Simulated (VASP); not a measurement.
Crystal: S.

```
S
1.0
     5.67805    0.00000    0.00000
     0.00000    5.67805    0.00000
     0.00000    0.00000    2.94962
S
4
Direct
  0.88339 0.88339 0.50000
  0.11661 0.11661 0.50000
  0.38339 0.61661 0.00000
  0.61661 0.38339 0.00000
```

Program: VASP 6.6.1. Alike in all runs: task single point; potentials or basis VASP PAW PBE potentials, release 64 (S); no spin polarisation; cell as given; cutoff (eV) 500.

Task: Order these runs on this cell by their pressure, lowest first.
A. level PBE; k mesh 4 × 4 × 6; smearing methfessel-paxton 0.0680285 eV
B. level PBE; k mesh 4 × 3 × 2; smearing gaussian 0.1 eV
C. level PBEsol; k mesh 4 × 4 × 6; smearing gaussian 0.1 eV

Result: C (-0.6 GPa), A (1.7 GPa), B (3.5 GPa).

Caveats: some runs use coarse meshes; this functional lacks dispersion, which holds the molecules together, so the pressure and a relaxed volume are unreliable; the PAW data sets were made with another functional, which shifts forces and pressure a little (at least some runs).

Wall time of the runs with 4 atoms in the input: PBE single point (2 runs), 18 to 32 s each; PBEsol single point, 45 s. They ran on one MPI rank of Intel Xeon Platinum 8259CL (Skylake/Cascade Lake). Launch command: `mpirun -np 1 vasp_std > vasp.out`. This isn't a like-for-like benchmark. The hosts were shared, so the times are rough.
